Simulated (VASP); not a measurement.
Mn: single point with PBE

Mn:

```
Mn
1.0
     2.55364    0.00000    0.00000
    -1.27682    2.21152    0.00000
     0.00000    0.00000    3.80849
Mn
2
Direct
  0.66667 0.33333 0.75000
  0.33333 0.66667 0.25000
```

This isn't the form of Mn at room conditions, which is a 58-atom cubic cell.

This cell differs from its parent crystal: ratio of the length along z to the lengths across it x 0.92, volume and fractional coordinates fixed.

| Item | Value |
| --- | --- |
| Program | VASP 6.6.1 |
| Task | single point |
| Functional | PBE |
| Potentials or basis | VASP PAW PBE potentials, release 64 (Mn_pv) |
| Cutoff | 520 eV |
| k mesh | 24 × 24 × 14 |
| Occupations | gaussian, width 0.15 eV |
| Spin | no spin polarisation |

The pressure is 0.3 GPa and the band gap on the k mesh is zero (bands 13 and 14 overlap by 2.25 eV).

Stress tensor (GPa, compression positive):
```
-7.37  0.00  0.00
 0.00 -7.37  0.00
 0.00  0.00 15.76
```

Levels at points of the mesh, in eV from the Fermi level:
| k point | band 9 | band 10 | band 11 | band 12 | band 13 | band 14 | band 15 | band 16 | band 17 | band 18 |
| --- | --- | --- | --- | --- | --- | --- | --- | --- | --- | --- |
| (0.00, 0.00, 0.00) | -1.03 | -1.03 | -0.42 | -0.42 | -0.36 | -0.33 | -0.33 | 1.66 | 1.66 | 1.83 |
| (0.50, 0.00, 0.00) | -3.53 | -1.67 | -1.54 | -0.55 | -0.04 | 1.50 | 1.83 | 2.21 | 3.45 | 5.45 |
| (0.00, 0.00, 0.50) | -1.26 | -1.26 | -1.26 | -1.26 | -1.10 | -1.10 | 1.27 | 1.27 | 1.27 | 1.27 |
| (0.50, 0.00, 0.50) | -2.39 | -2.39 | 0.00 | 0.00 | 0.81 | 0.81 | 1.72 | 1.72 | 3.14 | 3.14 |

Wall time 6.5 min on 1 thread of AMD EPYC 7R13, with other jobs on the host, peak memory 0.24 GiB.

Caveat: the stress differs along the axes, from -7 to 16 GPa; the run has no spin polarisation. Spin polarisation is off, so any magnetic state and its effect on volume and gap are missing.
